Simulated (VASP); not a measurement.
Here is a VASP 6.6.1 calculation.

The input INCAR:

```
SYSTEM = SrTiO3
  PREC = Accurate
  ENCUT = 600
  EDIFF = 1E-6
  ISMEAR = 0
  SIGMA = 0.1
  LREAL = .False.
  LASPH = .True.
  NELM = 120
  ALGO = Normal
  ISIF = 2
  LWAVE = .False.
  LCHARG = .True.
  GGA = PS
  LELF = .True.
  LVHAR = .True.
  NBANDS = 28
  GGA_COMPAT = .False.
```

KPOINTS

```
regular mesh
0
Gamma
  6 6 6
  0 0 0
```

File POSCAR:

```
SrTiO3
1.0
    3.9000000000      0.0000000000      0.0000000000
    0.0000000000      3.9000000000      0.0000000000
    0.0000000000      0.0000000000      3.9000000000
Sr Ti O
1 1 3
Direct
    0.0000000000      0.0000000000      0.0000000000
    0.5000000000      0.5000000000      0.5000000000
    0.5000000000      0.5000000000      0.0000000000
    0.0000000000      0.5000000000      0.5000000000
    0.5000000000      0.0000000000      0.5000000000
```

Potentials or basis: VASP PAW PBE potentials, release 64 (Sr_sv, Ti_sv, O).

Run with:

```bash
$ cat potpaw_PBE.64/Sr_sv/POTCAR potpaw_PBE.64/Ti_sv/POTCAR potpaw_PBE.64/O/POTCAR > POTCAR
$ mpirun -np 1 vasp_std > vasp.out
```

Task: What does it give for the band gap on the k mesh?

Result: 1.81 eV (least direct gap 2.16 eV).

Task: What does it give for the pressure?

Result: -0.8 GPa.

Caveat: the PAW data sets were made with another functional, which shifts forces and pressure a little. A k mesh can miss the band edges.

Cost: the PBEsol single point behind this (5 atoms in its input) took 41 s of wall time on one MPI rank of Intel Xeon 8481C. The host was shared, so the time is rough.
